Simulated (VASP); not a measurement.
A run of VASP 6.6.1 is set up as follows.

Contents of INCAR:

```
SYSTEM = BaTiO3
ALGO     = Normal         ! electronic algorithm
EDIFF    = 1E-6           ! SCF threshold, eV
ENCUT    = 600            ! plane-wave cutoff, eV
GGA_COMPAT= .FALSE.      
ISIF     = 2              ! what is computed and relaxed
ISMEAR   = 0              ! smearing method
LASPH    = .TRUE.         ! aspherical terms in the spheres
LCHARG   = .FALSE.        ! write CHGCAR
LREAL    = .FALSE.        ! projectors in reciprocal space
LWAVE    = .FALSE.        ! write WAVECAR
NBANDS   = 28             ! bands
NELM     = 120            ! most SCF steps
PREC     = Accurate       ! precision mode
SIGMA    = 0.02           ! smearing width, eV
```

The input KPOINTS:

```
k-points
0
G
  8 8 8
  0 0 0
```

POSCAR

```
BaTiO3
1.0
    3.9345508875      0.0000000000      0.0000000000
    0.0000000000      3.9345508875      0.0000000000
    0.0000000000      0.0000000000      3.9345508875
Ba Ti O
1 1 3
Direct
    0.5000000000      0.5000000000      0.5000000000
    0.0000000000      0.0000000000      0.0000000000
    0.5000000000      0.0000000000      0.0000000000
    0.0000000000      0.5000000000      0.0000000000
    0.0000000000      0.0000000000      0.5000000000
```

Potentials or basis: VASP PAW LDA potentials, release 64 (Ba_sv, Ti_sv, O).

Run with:

```console
$ cat potpaw_LDA.64/Ba_sv/POTCAR potpaw_LDA.64/Ti_sv/POTCAR potpaw_LDA.64/O/POTCAR > POTCAR
$ mpirun -np 1 vasp_std > vasp.out
```

Predict the band gap on the k mesh.

1.75 eV (least direct gap 1.84 eV).

What does it give for the pressure?

2.3 GPa.

Caveat: spin-orbit coupling is left out, which moves the levels of the heavy elements. A k mesh can miss the band edges.

Run time: the LDA single point behind this (5 atoms in its input) took 40 s of wall time on one MPI rank of Intel Xeon 8481C. The host was shared, so the time is rough.
